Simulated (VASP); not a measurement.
Write the native input for VASP 6.6.1 that does the following.

| Quantity | Value |
| --- | --- |
| Task | single point |
| Functional | PBE |
| Potentials or basis | VASP PAW PBE potentials, release 64 (Sc_sv, Ga_d, Bi_d, O) |
| Cutoff | 600 eV |
| k mesh | 3 × 3 × 2 |
| Occupations | gaussian, width 0.15 eV |
| Spin | no spin polarisation |
| Dipole correction | no |
| Further INCAR settings | ALGO = Normal; EDIFF = 1e-06; NBANDS = 40 |

The structure of Sc2GaBiO2 lies in POSCAR:

```
Sc2GaBiO2
1.0
    3.0018295966     -3.0070988650      0.0000000000
    3.0018295966      3.0070988650      0.0000000000
    0.0000000000      0.0000000000      6.1746587189
Sc Ga Bi O
2 1 1 2
Direct
    0.0000000000      0.0000000000      0.0000000000
    0.5000000000      0.5000000000      0.0000000000
    0.0000000000      0.0000000000      0.5000000000
    0.5000000000      0.5000000000      0.5000000000
    0.0000000000      0.5000000000      0.0000000000
    0.5000000000      0.0000000000      0.0000000000
```

The cell was generated, and may not be a known phase.

One way to write it, as run:

INCAR

```
PREC = Accurate ; ENCUT = 600
EDIFF = 1E-6 ; ISMEAR = 0
SIGMA = 0.15 ; LREAL = False
LASPH = True ; NELM = 120
ALGO = Normal ; ISIF = 2
LWAVE = False ; LCHARG = False
GGA = PE ; NBANDS = 40
GGA_COMPAT = False
```

KPOINTS

```
regular mesh
0
Gamma
  3 3 2
```

Potentials or basis: VASP PAW PBE potentials, release 64 (Sc_sv, Ga_d, Bi_d, O).

Command:

```bash
$ cat potpaw_PBE.64/Sc_sv/POTCAR potpaw_PBE.64/Ga_d/POTCAR potpaw_PBE.64/Bi_d/POTCAR potpaw_PBE.64/O/POTCAR > POTCAR
$ mpirun -np 1 vasp_std > vasp.out
```

It gave:

The pressure is 0.1 GPa and the band gap on the k mesh is zero (bands 31 and 32 overlap by 1.42 eV).

Caveat: the k points lie up to 0.51 Å⁻¹ apart, too coarse for converged energies and pressures of a metal; spin-orbit coupling is left out, which moves the levels of the heavy elements.

Run time: 59 s on 1 thread of Intel Xeon 8481C, on a shared host, peak memory 0.26 GiB.
